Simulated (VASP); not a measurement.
A run of VASP 6.6.1:

Contents of INCAR:

```
SYSTEM = ThSb3
PREC = Accurate ; ENCUT = 520
EDIFF = 1E-6 ; ISMEAR = 0
SIGMA = 0.05 ; LREAL = .FALSE.
LASPH = .TRUE. ; NELM = 100
ALGO = Fast ; ISIF = 2
LWAVE = .FALSE. ; LCHARG = .FALSE.
GGA = PS ; NBANDS = 22
```

Contents of KPOINTS:

```
Automatic mesh
0
G
  8 8 8
  0 0 0
```

File POSCAR:

```
ThSb3
1.0
    4.7148909326      0.0000000000      0.0000000000
    0.0000000000      4.7148909326      0.0000000000
    0.0000000000      0.0000000000      4.7148909326
Th Sb
1 3
Direct
    0.0000000000      0.0000000000      0.0424187967
    0.0000000000      0.5000000000      0.5000000000
    0.5000000000      0.5000000000      0.0000000000
    0.5000000000      0.0000000000      0.5000000000
```

Potentials or basis: VASP PAW PBE potentials, release 64 (Th, Sb).

Command:

```console
$ cat potpaw_PBE.64/Th/POTCAR potpaw_PBE.64/Sb/POTCAR > POTCAR
$ mpirun -np 1 vasp_std > vasp.out
```

Hardware: 1 thread of AMD EPYC 9R14 (Zen 4) (shared host).

Question: Estimate the wall time of this run.

Answer: Wall time 4 min on 1 thread of AMD EPYC 9R14 (Zen 4) (shared host), peak memory 0.32 GiB. Counts: scf iterations 22, k points 75.
